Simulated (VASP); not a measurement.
# CdTeH2 in VASP: further runs, part 2 of 2

VASP 6.6.1. The steps go on from the part before.

### Step 3. Single point, PBE+D3(BJ)

Input file INCAR:

```
SYSTEM = CdTeH2
PREC     = Accurate       ! precision mode
ENCUT    = 400            ! plane-wave cutoff, eV
EDIFF    = 1E-6           ! SCF threshold, eV
ISMEAR   = 0              ! smearing method
SIGMA    = 0.05           ! smearing width, eV
LREAL    = .False.        ! projectors in reciprocal space
LASPH    = .True.         ! aspherical terms in the spheres
NELM     = 120            ! most SCF steps
ALGO     = Normal         ! electronic algorithm
ISIF     = 2              ! what is computed and relaxed
LWAVE    = .False.        ! write WAVECAR
LCHARG   = .False.        ! write CHGCAR
LDIPOL   = .True.       
IDIPOL   = 3            
DIPOL    = 0.5 0.5 0.249
GGA      = PE             ! functional
IVDW     = 12             ! dispersion correction
NBANDS   = 18             ! bands
GGA_COMPAT= .False.      
NELMDL   = -8
```

Input file KPOINTS:

```
regular mesh
0
Gamma
  6 6 1
  0 0 0
```

Input file POSCAR:

```
CdTeH2
1.0
    4.6795477151      0.0000000000      0.0000000000
   -2.3397738575      4.0526071995      0.0000000000
    0.0000000000      0.0000000000     18.5299487853
Cd Te H
1 1 2
Direct
    0.3333333333      0.6666666667      0.2444663414
    0.6666666667      0.3333333333      0.2158667596
   -0.0922245808      0.0922245808      0.2687513518
    0.0922245808     -0.0922245808      0.2687513518
```

Potentials or basis: VASP PAW PBE potentials, release 64 (Cd, Te, H).

Launch:

```sh
$ cat potpaw_PBE.64/Cd/POTCAR potpaw_PBE.64/Te/POTCAR potpaw_PBE.64/H/POTCAR > POTCAR
$ mpirun -np 1 vasp_std > vasp.out
```

OUTCAR:

```text
SYSTEM = CdTeH2
   PREC = Accurate
   ENCUT = 400
   EDIFF = 1E-6
   ISMEAR = 0
   LREAL = .False.
   LASPH = .True.
   NELM = 120
   ISIF = 2
   GGA = PE
   IVDW = 12
   NELMDL = -8
 IVDW          = 12

 ion  position               nearest neighbor table
   1  0.333  0.667  0.244-   4 2.01   2 2.75   2 2.75   2 2.75
   2  0.667  0.333  0.216-   3 2.19   1 2.75   1 2.75   1 2.75
   3  0.908  0.092  0.269-   2 2.19
   4  0.092  0.908  0.269-   1 2.01

  LATTYP: Found a hexagonal cell.
 ALAT       =     4.6795477151
 C/A-ratio  =     3.9597734468

  Lattice vectors:

 A1 = (   4.6795477151,   0.0000000000,   0.0000000000)
 A2 = (  -2.3397738575,   4.0526071995,   0.0000000000)
 A3 = (   0.0000000000,   0.0000000000,  18.5299487853)

Analysis of symmetry for initial positions (statically):
=====================================================================
 Subroutine PRICEL returns:
 Original cell was already a primitive cell.

 Routine SETGRP: Setting up the symmetry group for a
 hexagonal supercell.

 Subroutine GETGRP returns: Found  2 space group operations
 (whereof  2 operations were pure point group operations)
 out of a pool of 24 trial point group operations.

The static configuration has the point symmetry C_1h.

Analysis of symmetry for dynamics (positions and initial velocities):
=====================================================================
 Subroutine PRICEL returns:
 Original cell was already a primitive cell.

 Routine SETGRP: Setting up the symmetry group for a
 hexagonal supercell.

 Subroutine GETGRP returns: Found  2 space group operations
 (whereof  2 operations were pure point group operations)
 out of a pool of 24 trial point group operations.

The dynamic configuration has the point symmetry C_1h.

 Subroutine INISYM returns: Found  2 space group operations
 (whereof  2 operations are pure point group operations),
 and found     1 'primitive' translations

----------------------------------------------------------------------------------------

                                     Primitive cell

  volume of cell :     351.4088

  direct lattice vectors                    reciprocal lattice vectors
     4.679547715  0.000000000  0.000000000     0.213695866  0.123377366  0.000000000
    -2.339773857  4.052607199  0.000000000     0.000000000  0.246754731  0.000000000
     0.000000000  0.000000000 18.529948785     0.000000000  0.000000000  0.053966690

  length of vectors
     4.679547715  4.679547715 18.529948785     0.246754731  0.246754731  0.053966690

  position of ions in fractional coordinates (direct lattice)
     0.333333333  0.666666667  0.244466341
     0.666666667  0.333333333  0.215866760
     0.907775419  0.092224581  0.268751352
     0.092224581  0.907775419  0.268751352

  ion indices of the primitive-cell ions
   primitive index   ion index
                 1           1
                 2           2
                 3           3
                 4           4

----------------------------------------------------------------------------------------

 KPOINTS: regular mesh

Automatic generation of k-mesh.
[... 33 lines left out ...]
 -0.166667  0.500000  0.000000      4.000000
  0.500000  0.333333  0.000000      4.000000
  0.333333  0.333333  0.000000      2.000000
   k-points           NKPTS =     13   k-points in BZ     NKDIM =     13   number of bands    NBANDS=     18
   number of dos      NEDOS =    301   number of ions     NIONS =      4
   total plane-waves  NPLWV = 129024
   dimension x,y,z NGX =    32 NGY =   32 NGZ =  126
   dimension x,y,z NGXF=    64 NGYF=   64 NGZF=  252
   ions per type =               1   1   2
   NGX,Y,Z   is equivalent  to a cutoff of  11.37, 11.37, 11.30 a.u.
   NGXF,Y,Z  is equivalent  to a cutoff of  22.74, 22.74, 22.61 a.u.
 SYSTEM =  CdTeH2
   PREC   = accura    normal or accurate (medium, high low for compatibility)
   ISTART =      0    job   : 0-new  1-cont  2-samecut
   ICHARG =      2    charge: 1-file 2-atom 10-const
   ISPIN  =      1    spin polarized calculation?
   LNONCOLLINEAR =      F non collinear calculations
   LSORBIT =      F    spin-orbit coupling
   LASPH  =      T    aspherical Exc in radial PAW
   ENCUT  =  400.0 eV  29.40 Ry    5.42 a.u.   7.63  7.63 30.22*2*pi/ulx,y,z
   NELM   =    120;   NELMIN=  2; NELMDL= -8     # of ELM steps
   EDIFF  = 0.1E-05   stopping-criterion for ELM
   LREAL  =      F    real-space projection
   EDIFFG = 0.1E-04   stopping-criterion for IOM
   NSW    =      0    number of steps for IOM
   IBRION =     -1    ionic relax: 0-MD 1-quasi-New 2-CG
   NFREE  =      0    steps in history (QN), initial steepest desc. (CG)
   ISIF   =      2    stress and relaxation
   ISYM   =      2    0-nonsym 1-usesym 2-fastsym
   POTIM  = 0.5000    time-step for ionic-motion
   TEBEG  =    0.0;   TEEND  =   0.0 temperature during run
   PSTRESS=    0.0 pullay stress
   NELECT =      20.0000    total number of electrons
   NUPDOWN=      -1.0000    fix difference up-down
   EMIN   =  10.00;   EMAX   =-10.00  energy-range for DOS
   EFERMI =   0.00;   METHOD = LEGACY
   ISMEAR =     0;   SIGMA  =   0.05  broadening in eV -4-tet -1-fermi 0-gaus
   EFERMI_NEDOS =   21; number of points for ismear=-14 and -15
   IALGO  =     38    algorithm
   IMIX   =      4    mixing-type and parameters
     AMIX     =   0.40;   BMIX     =  1.00
     AMIX_MAG =   1.60;   BMIX_MAG =  1.00
  volume/ion in A,a.u.               =      87.85       592.86
  Fermi-wavevector in a.u.,A,eV,Ry     =   0.629720  1.189998  5.395348  0.396547
  Thomas-Fermi vector in A             =   1.692106
   LORBIT       =      0    0 simple, 1 ext, 2 COOP (PROOUT), +10 PAW based schemes
   GGA     = PE    functional components
   LHFCALC =     F    Hartree Fock is set to
   AEXX    =    0.0000 exact exchange contribution
   IVDW    =    12    specifies the selected vdW correction
   LEPSILON=     F    determine dielectric tensor
   LRPA    =     F    only Hartree local field effects (RPA)
 non-spin polarized calculation
 Gauss-broadening in eV      SIGMA  =   0.05
  energy-cutoff  :      400.00
  volume of cell :      351.41
 maximum number of plane-waves:      6399
 NGX is ok and might be reduce to    32
   NGX = 15   NGY = 15   NGZ = 61

 dipolmoment           0.000000      0.000000      0.000001 electrons x Angstroem

 number of electron      20.0000010 magnetization

 dipolmoment           0.000000      0.000000     -0.051610 electrons x Angstroem

 Free energy of the ion-electron system (eV)
  ---------------------------------------------------
  ext. energy  EPLUGINS =         0.00000000
  ---------------------------------------------------
  free energy    TOTEN  =        -8.17955178 eV

  energy without entropy =       -8.17945625  energy(sigma->0) =       -8.17950401

 E-fermi :  -2.7068     XC(G=0):  -2.4390

 val. band max:       -2.8017520930   @ k =   0.1667   0.1667   0.0000
 cond. band min:      -2.6222318519   @ k =   0.0000   0.0000   0.0000
 fundamental gap:      0.1795202411
 Fermi energy:        -2.7067683014

 k-point     1 :       0.0000    0.0000    0.0000
  band No.  band energies     occupation
      1     -14.8488      2.00000
      2     -12.1832      2.00000
      3     -12.0133      2.00000
      4     -11.7225      2.00000
      5     -11.7203      2.00000
      6     -11.5536      2.00000
[... 250 lines left out ...]
      5     -11.7434      2.00000
      6     -11.3404      2.00000
[... 10 lines left out ...]
     17       3.7612      0.00000
     18       4.2817      0.00000

------------------------ aborting loop because EDIFF is reached ----------------------------------------

 vacuum level on the upper side and lower side of the slab       (xc-potential included)        -0.461         0.019

 Edisp (eV)   -0.46573

 E8    (eV) :    -0.2002

  FORCE on cell =-STRESS in cart. coord.  units (eV):
  Direction    XX          YY          ZZ          XY          YZ          ZX
  --------------------------------------------------------------------------------------
  -------------------------------------------------------------------------------------
  Total      -0.08663     3.09918     0.24078     2.75899     0.13552    -0.23474
  in kB      -0.39498    14.13006     1.09781    12.57905     0.61790    -1.07023
  external pressure =        4.94 kB  Pullay stress =        0.00 kB

 VOLUME and BASIS-vectors are now :
 -----------------------------------------------------------------------------
  energy-cutoff  :      400.00
  volume of cell :      351.41
      direct lattice vectors                 reciprocal lattice vectors
     4.679547715  0.000000000  0.000000000     0.213695866  0.123377366  0.000000000
    -2.339773857  4.052607199  0.000000000     0.000000000  0.246754731  0.000000000
     0.000000000  0.000000000 18.529948785     0.000000000  0.000000000  0.053966690

 POSITION                                       TOTAL-FORCE (eV/Angst)
 -----------------------------------------------------------------------------------
     -0.00000      2.70174      4.52995         0.169346     -0.097772     -0.252604
      2.33977      1.35087      4.00000         0.163578     -0.094442     -0.359800
      4.03219      0.37375      4.97995         1.833345     -1.058482      0.249159
     -1.69242      3.67886      4.97995        -2.166269      1.250696      0.363245
 -----------------------------------------------------------------------------------
    total drift:                                0.000010     -0.000006     -0.000720

  FREE ENERGIE OF THE ION-ELECTRON SYSTEM (eV)
  ---------------------------------------------------
  free  energy   TOTEN  =        -8.6452769123 eV

  energy  without entropy=       -8.6451813843  energy(sigma->0) =       -8.64522915

 vacuum level on the upper side and lower side of the slab         1.109         1.597
```

Wall time 53 s (1 thread of AMD EPYC 9R45 (Zen 5), shared host); peak memory 0.35 GiB.

What came out:

```yaml
Free_energy: -8.6453 eV
Largest_force: 2.528 eV/Å
Band_gap_on_the_k_mesh: 0.18 eV, indirect (least direct gap 0.95 eV)
Dispersion_energy_per_atom: -0.116 eV
```

Forces on the atoms (eV/Å):
```
Cd   0.169 -0.098 -0.253
Te   0.164 -0.094 -0.360
H    1.833 -1.058  0.249
H   -2.166  1.251  0.363
```

Caveat: spin-orbit coupling is left out, which moves the levels of the heavy elements.

### Step 4. Single point, PBE+D3(BJ)

Input file INCAR:

```
PREC = Accurate
ENCUT = 400
EDIFF = 1E-6
ISMEAR = 0
SIGMA = 0.05
LREAL = F
LASPH = T
NELM = 120
ALGO = Normal
ISIF = 2
LWAVE = F
LCHARG = F
LDIPOL = T
IDIPOL = 3
DIPOL = 0.5 0.5 0.267
GGA = PE
IVDW = 12
NBANDS = 18
GGA_COMPAT = F
NELMDL = -8
```

Input file KPOINTS:

```
regular mesh
0
Gamma
  6 6 1
```

POSCAR: that of step 3 with these lines changed.

```diff
@@ -10,3 +10,3 @@
     0.6666666667      0.3333333333      0.2158667596
-   -0.0922245808      0.0922245808      0.2687513518
-    0.0922245808     -0.0922245808      0.2687513518
+   -0.0922245808      0.0922245808      0.3032900334
+    0.0922245808     -0.0922245808      0.3032900334
```

Launch:

```sh
$ cat potpaw_PBE.64/Cd/POTCAR potpaw_PBE.64/Te/POTCAR potpaw_PBE.64/H/POTCAR > POTCAR
$ mpirun -np 1 vasp_std > vasp.out
```

Wall time 53 s (1 thread of AMD EPYC 9R45 (Zen 5), shared host); peak memory 0.35 GiB.

Results (log left out):

| Quantity | Value |
| --- | --- |
| Free energy | -8.9016 eV |
| Largest force | 2.724 eV/Å |
| Band gap on the k mesh | 1.21 eV, indirect (least direct gap 1.53 eV) |
| Dispersion energy per atom | -0.124 eV |

Forces in eV/Å, atoms in the order of the input:
```
Cd  -0.040  0.023  0.101
Te   0.312 -0.180 -0.200
H    2.084 -1.203 -0.056
H   -2.355  1.360  0.155
```

Levels at points of the mesh, in eV from the valence-band top:
```
           k point  band 6  band 7  band 8  band 9  band 10  band 11  band 12  band 13  band 14  band 15
(0.00, 0.00, 0.00)   -8.06   -4.19   -0.66   -0.59    -0.20     1.33     1.69     4.36     4.58     4.80
(0.50, 0.00, 0.00)   -7.92   -5.06   -2.47   -1.98    -0.73     1.60     3.35     4.57     6.19     6.46
(0.50, 0.50, 0.00)   -7.97   -4.87   -2.60   -1.71    -1.28     1.29     3.85     5.30     6.42     6.78
```

Caveat: spin-orbit coupling is left out, which moves the levels of the heavy elements.
